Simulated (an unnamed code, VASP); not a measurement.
**HfB2: VASP beside the unnamed code**

```
CELL_PARAMETERS angstrom
3.14000 0.04710 0.04710
-1.52921 2.69577 0.01724
0.05220 0.05220 3.48000
ATOMIC_POSITIONS crystal
Hf 0.00000 0.00000 0.00000
B 0.33333 0.66667 0.50000
B 0.66667 0.33333 0.50000
```

Change from the starting cell: equal xy, yz and zx shear strains of +3 %, crystal datasets.

Alike in both runs: task electric field gradients; functional PBEsol; k mesh 13 × 13 × 11; occupations fermi-dirac, width 0.05 eV; no spin polarisation.

|  | VASP | unnamed code |
| --- | --- | --- |
| version | VASP 6.6.1 | unnamed code |
| potentials or method | VASP PAW PBE potentials, release 64 (Hf_pv, B), cutoff 520 eV | all-electron PAW with datasets made for the crystal, scalar-relativistic |

The unnamed code gave:

```
pressure (GPa)                                                : -3.5
traceless stress, the component that is largest in VASP (GPa) : -7.79
rms of the force components (eV/Å)                            : 0.012
size of Vzz on the site where it differs most (V/Å²)          : 167.6
```

Problem. Estimate VASP's values.

Solution. Pressure (GPa): -3.7; traceless stress, the component that is largest in VASP (GPa): -7.84; rms of the force components (eV/Å): 0.011; size of Vzz on the site where it differs most (V/Å²): 131.8.

VASP's potentials were made for PBE, not for PBEsol. Atom by atom the forces differ by 0.001 eV/Å (rms over components). The unnamed code ran all-electron here, and VASP with PAW potentials.

Spin-orbit coupling is off throughout.

How long it took:

- unnamed code: 108 s of wall time on 1 thread of an Intel Xeon 6975P-C (Granite Rapids), started by `dft run input.yaml --threads 1 --pin off --max-ram 6144MiB --backend cpu --events-out ev --progress --plain --runs-dir out`.

Each time is that of a single run on a shared host, so it is rough. A time includes anything else that the run computed. The unnamed code was a development build. These times show the scale of the cost.
